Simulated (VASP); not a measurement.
Input of a VASP 6.6.1 run:

The input INCAR:

```
ALGO = Normal
EDIFF = 1E-6
ENCUT = 520
GGA = PE
ISIF = 2
ISMEAR = -1
LASPH = True
LCHARG = True
LELF = True
LREAL = False
LVHAR = True
LWAVE = False
NBANDS = 20
NELM = 60
PREC = Accurate
SIGMA = 0.1
```

KPOINTS

```
k-points
0
Gamma
  11 11 15
```

The input POSCAR:

```
Co
1.0
    3.9610322555      0.0000000000      0.0000000000
   -1.9805161278      3.4303545584      0.0000000000
    0.0000000000      0.0000000000      2.4279461566
Co
3
Direct
    0.0000000000      0.0000000000      0.0000000000
    0.3333333333      0.6666666667      0.5000000000
    0.6666666667      0.3333333333      0.5000000000
```

Potentials or basis: VASP PAW PBE potentials, release 64 (Co).

Run with:

```bash
$ cat potpaw_PBE.64/Co/POTCAR > POTCAR
$ mpirun -np 1 vasp_std > vasp.out
```

Q: Predict the band gap on the k mesh.

A: Zero (an odd number of electrons rules out a gap without spin polarisation).

Q: Predict the pressure.

A: -8.9 GPa.

Stress tensor (GPa, compression positive):
```
-9.13  0.00  0.00
 0.00 -9.13  0.00
 0.00  0.00 -8.33
```

Caveat: the cell stands under tension; the run has no spin polarisation. Spin polarisation is off, so any magnetic state and its effect on volume and gap are missing.

The PBE single point behind this (3 atoms in its input) took 1.7 min on one MPI rank of AMD EPYC 7R43 (Zen 3). The host was shared with other jobs.
